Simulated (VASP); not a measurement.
# PbSe (Pm-3m) in VASP: further runs

The runs below take PbSe through vibrations by perturbation theory, elastic constants, electric field gradients, with PBEsol, PBE.

All numbers are computed with VASP 6.6.1; they aren't measurements. Logs are shortened: lines on timing, memory, paths and dates and some standing lists are left out, and cuts for length are marked.

## (1) The cell of the first run

It takes space group Pm-3m (No. 221, cubic). The conventional cell has a = 3.784 Å, b = 3.784 Å, c = 3.784 Å, α = 90.00°, β = 90.00°, γ = 90.00°. Within 4.3 Å of Pb (site symmetry m-3m) lie 8 Se at 3.28 Å and 6 Pb at 3.78 Å. Se (site symmetry m-3m) has 8 Pb at 3.28 Å and 6 Se at 3.78 Å within 4.3 Å.

## (2) Vibrations by perturbation theory, PBEsol

Input file INCAR:

```
PREC = Accurate ; ENCUT = 520
EDIFF = 1E-8 ; ISMEAR = -1
SIGMA = 0.05 ; LREAL = F
LASPH = T ; NELM = 60
ALGO = Normal ; ISIF = 2
LWAVE = F ; LCHARG = F
GGA = PS ; IBRION = 8
NSW = 1
```

Input file KPOINTS:

```
regular mesh
0
Gamma
  5 5 5
```

Input file POSCAR:

```
PbSe
1.0
    3.7843220000      0.0000000000      0.0000000000
    0.0000000000      3.7843220000      0.0000000000
    0.0000000000      0.0000000000      3.7843220000
Pb Se
1 1
Direct
    0.0000000000      0.0000000000      0.0000000000
    0.5000000000      0.5000000000      0.5000000000
```

Potentials or basis: VASP PAW PBE potentials, release 64 (Pb_d, Se).

Run with:

```bash
> cat potpaw_PBE.64/Pb_d/POTCAR potpaw_PBE.64/Se/POTCAR > POTCAR
> mpirun -np 1 vasp_std > vasp.out
```

OUTCAR:

```text
PREC = Accurate
   ENCUT = 520
   EDIFF = 1E-8
   ISMEAR = -1
   LREAL = F
   LASPH = T
   NELM = 60
   ISIF = 2
   GGA = PS
   IBRION = 8
   NSW = 1

 ion  position               nearest neighbor table
   1  0.000  0.000  0.000-   2 3.28   2 3.28   2 3.28   2 3.28   2 3.28   2 3.28   2 3.28   2 3.28

   2  0.500  0.500  0.500-   1 3.28   1 3.28   1 3.28   1 3.28   1 3.28   1 3.28   1 3.28   1 3.28

  LATTYP: Found a simple cubic cell.
 ALAT       =     3.7843220000

  Lattice vectors:

 A1 = (   3.7843220000,   0.0000000000,   0.0000000000)
 A2 = (   0.0000000000,   3.7843220000,   0.0000000000)
 A3 = (   0.0000000000,   0.0000000000,   3.7843220000)

Analysis of symmetry for initial positions (statically):
=====================================================================
 Subroutine PRICEL returns:
 Original cell was already a primitive cell.

 Routine SETGRP: Setting up the symmetry group for a
 simple cubic supercell.

 Subroutine GETGRP returns: Found 48 space group operations
 (whereof 48 operations were pure point group operations)
 out of a pool of 48 trial point group operations.

The static configuration has the point symmetry O_h .

Analysis of symmetry for dynamics (positions and initial velocities):
=====================================================================
 Subroutine PRICEL returns:
 Original cell was already a primitive cell.

 Routine SETGRP: Setting up the symmetry group for a
 simple cubic supercell.

 Subroutine GETGRP returns: Found 48 space group operations
 (whereof 48 operations were pure point group operations)
 out of a pool of 48 trial point group operations.

The dynamic configuration has the point symmetry O_h .

 Subroutine INISYM returns: Found 48 space group operations
 (whereof 48 operations are pure point group operations),
 and found     1 'primitive' translations

----------------------------------------------------------------------------------------

                                     Primitive cell

  volume of cell :      54.1956
[... 311 lines left out ...]
 -----------------------------------------------------------------------------
  energy-cutoff  :      520.00
  volume of cell :       54.20
      direct lattice vectors                 reciprocal lattice vectors
     3.784322000  0.000000000  0.000000000     0.264248127  0.000000000  0.000000000
     0.000000000  3.784322000  0.000000000     0.000000000  0.264248127  0.000000000
     0.000000000  0.000000000  3.784322000     0.000000000  0.000000000  0.264248127

 POSITION                                       TOTAL-FORCE (eV/Angst)
 -----------------------------------------------------------------------------------
      0.00000      0.00000      0.00000         0.000000      0.000000      0.000000
      1.89216      1.89216      1.89216         0.000000      0.000000      0.000000
 -----------------------------------------------------------------------------------
    total drift:                               -0.000000      0.000000      0.000000

  FREE ENERGIE OF THE ION-ELECTRON SYSTEM (eV)
  ---------------------------------------------------
  free  energy   TOTEN  =        -8.4520548566 eV

  energy  without entropy=       -8.4413593702  energy(sigma->0) =       -8.44670711

[... ionic steps 2 to 3 ...]

--------------------------------------- Ionic step        4  -------------------------------------------

------------------------ aborting loop because EDIFF is reached ----------------------------------------

[... ionic steps 5 to 6 ...]

--------------------------------------- Ionic step        7  -------------------------------------------

 Free energy of the ion-electron system (eV)
  ---------------------------------------------------
  ---------------------------------------------------
  free energy    TOTEN  =        -0.08373192 eV

  energy without entropy =       -0.08373194

------------------------ aborting loop because EDIFF is reached ----------------------------------------

 INTERNAL STRAIN TENSOR  FOR ION    2  DIRECTION 1   (eV/Angst):
 -----------------------------------------------------------------------------
    -0.02849 -0.00000 -0.00000
    -0.00000  0.01829 -0.00000
     0.00000 -0.00000  0.01829

 INTERNAL STRAIN TENSOR FOR ION    2 for displacements in x,y,z  (eV/Angst):
          X           Y           Z          XY          YZ          ZX
  --------------------------------------------------------------------------------
  x     0.00000     0.00000     0.00000     0.00000     0.00000     0.00000
  y     0.00000     0.00000     0.00000     0.00000     0.00000     0.00000
  z     0.00000     0.00000     0.00000     0.00000     0.00000     0.00000

 SECOND DERIVATIVES (NOT SYMMETRIZED)
 ------------------------------------
               1X          1Y          1Z          2X          2Y          2Z
  1X     1.145547   -0.000000    0.000000   -1.145547    0.000000    0.000000
  1Y    -0.000000    1.145547    0.000000    0.000000   -1.145547   -0.000000
  1Z     0.000000    0.000000    1.145547   -0.000000    0.000000   -1.145547
  2X    -1.153562   -0.000000    0.000000    1.153562    0.000000   -0.000000
  2Y    -0.000000   -1.153562    0.000000    0.000000    1.153562   -0.000000
  2Z     0.000000    0.000000   -1.153562    0.000000   -0.000000    1.153562

 Eigenvectors and eigenvalues of the dynamical matrix
 ----------------------------------------------------

   1 f  =    0.003451 THz     0.021685 2PiTHz    0.115121 cm-1     0.014273 meV
             X         Y         Z           dx          dy          dz
      0.000000  0.000000  0.000000     0.012766    0.346000   -0.778191
      1.892161  1.892161  1.892161     0.007853    0.212850   -0.478721
[... 21 lines left out ...]
   6 f/i=    2.218508 THz    13.939297 2PiTHz   74.001460 cm-1     9.175008 meV
             X         Y         Z           dx          dy          dz
      0.000000  0.000000  0.000000     0.000000   -0.000000   -0.523966
      1.892161  1.892161  1.892161    -0.000000    0.000000    0.851739

--------------------------------------------------------------------------------------------------------

 ELASTIC MODULI CONTR FROM IONIC RELAXATION (kBar)
 Direction    XX          YY          ZZ          XY          YZ          ZX
 --------------------------------------------------------------------------------
 XX           0.0000      0.0000      0.0000      0.0000      0.0000      0.0000
 YY           0.0000      0.0000      0.0000      0.0000      0.0000      0.0000
 ZZ           0.0000      0.0000      0.0000      0.0000      0.0000      0.0000
 XY           0.0000      0.0000      0.0000      0.0000      0.0000      0.0000
 YZ           0.0000      0.0000      0.0000      0.0000      0.0000      0.0000
 ZX           0.0000      0.0000      0.0000      0.0000      0.0000      0.0000
 --------------------------------------------------------------------------------
```

Wall time 68 s (1 thread of AMD EPYC 7R43 (Zen 3), shared host); peak memory 0.16 GiB.

What came out:

```
Highest phonon frequency at Γ, LO-TO splitting left out : 0 cm⁻¹
Most unstable mode                                      : 74i cm⁻¹
```

Phonon frequencies in cm⁻¹ (negative: imaginary):
| q point | frequencies |
| --- | --- |
| (0.000, 0.000, 0.000) | -74 -74 -74 0 0 0 |

Caveat: the cell wasn't relaxed at this level first, which shifts response properties; some modes are imaginary; the PAW data sets were made with another functional, which shifts forces and pressure a little; spin-orbit coupling is left out, which moves the levels of the heavy elements.

## (3) Elastic constants, PBEsol

Input file INCAR:

```
PREC = Accurate
ENCUT = 600
EDIFF = 1E-8
ISMEAR = -1
SIGMA = 0.05
LREAL = False
LASPH = True
NELM = 60
ALGO = Normal
ISIF = 3
LWAVE = False
LCHARG = False
GGA = PS
IBRION = 6
NFREE = 2
POTIM = 0.015
NSW = 1
```

Input file KPOINTS:

```
Automatic mesh
0
Gamma
  5 5 5
```

POSCAR is that of step 2.

Potentials or basis: VASP PAW PBE potentials, release 64 (Pb_d, Se).

Run with:

```bash
> cat potpaw_PBE.64/Pb_d/POTCAR potpaw_PBE.64/Se/POTCAR > POTCAR
> mpirun -np 1 vasp_std > vasp.out
```

It took 4.5 min on 1 thread of AMD EPYC 7R43 (Zen 3), shared host; peak memory 0.18 GiB.

It converged, with:

| Quantity | Value |
| --- | --- |
| Elastic constants C11, C12, C44 | 63, 34, -1 GPa |
| Voigt bulk modulus | 43 GPa |
| Highest phonon frequency at Γ, LO-TO splitting left out | 0 cm⁻¹ |
| Most unstable mode | 74i cm⁻¹ |

Phonon frequencies in cm⁻¹ (negative: imaginary):
```
              q point        frequencies
(0.000, 0.000, 0.000)  -74 -74 -74 0 0 0
```

Elastic tensor in Voigt notation (GPa, in the Cartesian axes of the cell as first typed):
```
63 34 34  0  0  0
34 63 34  0  0  0
34 34 63  0  0  0
 0  0  0 -1  0  0
 0  0  0  0 -1  0
 0  0  0  0  0 -1
```

Clamped-ion elastic tensor (GPa):
```
63 34 34  0  0  0
34 63 34  0  0  0
34 34 63  0  0  0
 0  0  0 -1  0  0
 0  0  0  0 -1  0
 0  0  0  0  0 -1
```

Note on the elastic constants: the cell is under a tension of 2.8 GPa (a pressure of −2.8 GPa), the mean of the first three numbers on OUTCAR's first "in kB" line. By the convention of its IBRION = 6 tables, VASP leaves the pressure out of the nine constants of the upper-left block (C11, C12, …, C33). The slopes of stress against strain, which give the moduli and decide stability, include it. So 2.8 GPa was taken from those nine, and the others, such as C44, are unchanged. That makes C11 63 GPa in place of 66, and the Voigt bulk modulus 43 GPa in place of 46.

Caveat: the cell is under stress, which shifts elastic constants; some modes are imaginary; the elastic tensor has a negative eigenvalue, so either the cell is unstable as it stands or the mesh is too thin; the PAW data sets were made with another functional, which shifts forces and pressure a little; spin-orbit coupling is left out, which moves the levels of the heavy elements.

## (4) Electric field gradients, PBE

Input file INCAR:

```
SYSTEM = PbSe
PREC = Accurate
ENCUT = 400
EDIFF = 1E-8
ISMEAR = -1
SIGMA = 0.05
LREAL = .FALSE.
LASPH = .TRUE.
NELM = 120
ALGO = Normal
ISIF = 2
LWAVE = .FALSE.
LCHARG = .FALSE.
GGA = PE
LEFG = .TRUE.
NBANDS = 17
GGA_COMPAT = .FALSE.
```

Input file KPOINTS:

```
regular mesh
0
G
  7 7 7
  0 0 0
```

POSCAR is that of step 3.

Potentials or basis: VASP PAW PBE potentials, release 64 (Pb_d, Se).

Run with:

```bash
> cat potpaw_PBE.64/Pb_d/POTCAR potpaw_PBE.64/Se/POTCAR > POTCAR
> mpirun -np 1 vasp_std > vasp.out
```

OUTCAR:

```text
SYSTEM = PbSe
   PREC = Accurate
   ENCUT = 400
   EDIFF = 1E-8
   ISMEAR = -1
   LREAL = .FALSE.
   LASPH = .TRUE.
   NELM = 120
   ISIF = 2
   GGA = PE

 ion  position               nearest neighbor table
   1  0.000  0.000  0.000-   2 3.28   2 3.28   2 3.28   2 3.28   2 3.28   2 3.28   2 3.28   2 3.28

   2  0.500  0.500  0.500-   1 3.28   1 3.28   1 3.28   1 3.28   1 3.28   1 3.28   1 3.28   1 3.28

  LATTYP: Found a simple cubic cell.
 ALAT       =     3.7843220000

  Lattice vectors:

 A1 = (   3.7843220000,   0.0000000000,   0.0000000000)
[... 607 lines left out ...]
  free  energy   TOTEN  =        -7.7197017539 eV

  energy  without entropy=       -7.7089579840  energy(sigma->0) =       -7.71432987

 Electric field gradients (V/A^2)
---------------------------------------------------------------------
 ion       V_xx      V_yy      V_zz      V_xy      V_xz      V_yz
---------------------------------------------------------------------
   1      -0.000     0.000    -0.000     0.000    -0.000     0.000
   2       0.000     0.000     0.000    -0.000    -0.000    -0.000
---------------------------------------------------------------------

 Electric field gradients after diagonalization (V/A^2)
 (convention: |V_zz| > |V_xx| > |V_yy|)
----------------------------------------------------------------------
 ion       V_xx      V_yy      V_zz     asymmetry (V_yy - V_xx)/ V_zz
----------------------------------------------------------------------
   1      -0.000     0.000    -0.000      -0.105
   2       0.000     0.000     0.000      -0.088
----------------------------------------------------------------------

           NMR quadrupolar parameters

 Cq : quadrupolar parameter    Cq=e*Q*V_zz/h
 eta: asymmetry parameters     (V_yy - V_xx)/ V_zz
 Q  : nuclear electric quadrupole moment in mb (millibarn)
----------------------------------------------------------------------
 ion       Cq(MHz)       eta       Q (mb)
----------------------------------------------------------------------
   1      -0.000      -0.105       1.000
   2       0.000      -0.088       1.000
----------------------------------------------------------------------
```

OSZICAR:

```text
N       E                     dE             d eps       ncg     rms          rms(c)
DAV:   1     0.143860163750E+03    0.14386E+03   -0.84583E+03   680   0.101E+03
DAV:   2     0.202089534702E+01   -0.14184E+03   -0.13714E+03   710   0.279E+02
DAV:   3    -0.794952216636E+01   -0.99704E+01   -0.98801E+01   916   0.818E+01
DAV:   4    -0.816244604969E+01   -0.21292E+00   -0.21279E+00   824   0.130E+01
DAV:   5    -0.816930681859E+01   -0.68608E-02   -0.68605E-02   932   0.229E+00    0.289E+00
DAV:   6    -0.772426784178E+01    0.44504E+00   -0.10805E+00  1025   0.694E+00    0.151E+00
DAV:   7    -0.772109269909E+01    0.31751E-02   -0.96617E-02   766   0.150E+00    0.881E-01
DAV:   8    -0.772088946698E+01    0.20323E-03   -0.17252E-02   826   0.122E+00    0.205E-01
DAV:   9    -0.771979075879E+01    0.10987E-02   -0.77528E-03  1000   0.629E-01    0.735E-02
DAV:  10    -0.771970734865E+01    0.83410E-04   -0.92831E-04   916   0.194E-01    0.297E-02
DAV:  11    -0.771970173094E+01    0.56177E-05   -0.10571E-04   892   0.635E-02    0.358E-03
DAV:  12    -0.771970217956E+01   -0.44862E-06   -0.61828E-06   846   0.206E-02    0.310E-03
DAV:  13    -0.771970177795E+01    0.40161E-06   -0.68132E-07   959   0.581E-03    0.715E-04
DAV:  14    -0.771970175756E+01    0.20387E-07   -0.74017E-08   759   0.182E-03    0.301E-04
DAV:  15    -0.771970174402E+01    0.13546E-07   -0.25961E-09   440   0.475E-04    0.134E-04
DAV:  16    -0.771970175392E+01   -0.99008E-08   -0.69794E-10   418   0.352E-04
   1 F= -.77197018E+01 E0= -.77143299E+01  d E =-.107438E-01
```

Wall time 19 s (1 thread of Intel Xeon Platinum 8375C at 2.90GHz (Ice Lake), shared host); peak memory 0.16 GiB.

What came out:

```
Free energy            : -7.7197 eV
Pressure               : -0.2 GPa
Band gap on the k mesh : zero (band 10 reaches 5.30 eV, above the bottom of band 11 at 5.19 eV)
```

Caveat: without QUAD_EFG the Cq values of the log hold for a quadrupole moment of 1 mb, not for the nuclei; spin-orbit coupling is left out, which moves the levels of the heavy elements.
